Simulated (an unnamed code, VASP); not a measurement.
## TiP2O2 in VASP and in the unnamed code

```
CELL_PARAMETERS angstrom
3.15791 0.00000 0.00000
-1.57896 2.73483 0.00000
0.00000 0.00000 7.81883
ATOMIC_POSITIONS crystal
Ti 0.00000 0.00000 0.50000
P 0.33333 0.66667 0.92274
P 0.66667 0.33333 0.07726
O 0.00000 0.00000 0.26508
O 0.00000 0.00000 0.73492
```

Alike in both runs: functional PBE; dispersion D3(BJ); k mesh 6 × 6 × 2; occupations gaussian, width 0.1 eV; collinear spin.

The unnamed code relaxed the structure, and its values are those at the end. VASP's run is a single point on that final structure, the one shown.

|  | VASP | unnamed code |
| --- | --- | --- |
| version | VASP 6.6.1 | unnamed code |
| potentials or method | VASP PAW PBE potentials, release 64 (Ti_sv, P, O) | scalar-relativistic, plane waves, PAW |
| plane-wave cutoff (eV) | 520 | 420 |
| valence electrons in the cell | 34 | 34 |

The unnamed code gave:

* gap on the k mesh at the Fermi level (eV): none
* pressure (GPa): 0.0
* rms of the force components (eV/Å): 0.000
* net moment per atom (μB): 0.00

Question: What did VASP give for the same quantities?

Answer: gap on the k mesh at the Fermi level (eV): none; pressure (GPa): -0.1; rms of the force components (eV/Å): 0.041; net moment per atom (μB): 0.00.

A gap of «none» marks a metal or a gap that the smearing closes. The unnamed code's warnings: seeded moment not kept.

The k mesh is coarse, so the values compare programs but aren't converged.

How long it took:

- unnamed code: 260 s of wall time on 1 thread of an Intel Xeon at 2.5 GHz (Skylake/Cascade Lake), started by `dft run input.yaml --threads 1 --pin off --max-ram 2560MiB --backend cpu --events-out ev --progress --plain --runs-dir out`.

Each time is that of a single run on a shared host, so it is rough. The unnamed code's time covers its whole relaxation, of 17 steps. The unnamed code was a development build. These times show the scale of the cost.
